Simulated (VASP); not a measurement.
A run of VASP 6.6.1:

Contents of INCAR:

```
SYSTEM = MoOs
  ALGO = Normal
  EDIFF = 1E-6
  ENCUT = 600
  GGA = PS
  GGA_COMPAT = .False.
  ISIF = 2
  ISMEAR = -1
  LASPH = .True.
  LCHARG = .True.
  LELF = .True.
  LREAL = .False.
  LVHAR = .True.
  LWAVE = .False.
  NBANDS = 18
  NELM = 120
  PREC = Accurate
  SIGMA = 0.2
```

File KPOINTS:

```
k-points
0
Gamma
  12 12 7
  0 0 0
```

File POSCAR:

```
MoOs
1.0
    2.7817556900      0.0000000000      0.0000000000
   -1.3908778400      2.4090710900      0.0000000000
    0.0000000000      0.0000000000      4.5070550000
Mo Os
1 1
Direct
    0.6666666667      0.3333333333      0.5000000000
    0.3333333333      0.6666666667      0.0000000000
```

Potentials or basis: VASP PAW PBE potentials, release 64 (Mo_sv, Os).

Launch:

```bash
$ cat potpaw_PBE.64/Mo_sv/POTCAR potpaw_PBE.64/Os/POTCAR > POTCAR
$ mpirun -np 1 vasp_std > vasp.out
```

Hardware: 1 thread of Intel Xeon 8481C (shared host).

Problem. Estimate the wall time of this run.

Solution. Wall time 32 s on 1 thread of Intel Xeon 8481C, with other jobs on the host, peak memory 0.2 GiB. Counts: scf iterations 14, k points 76.
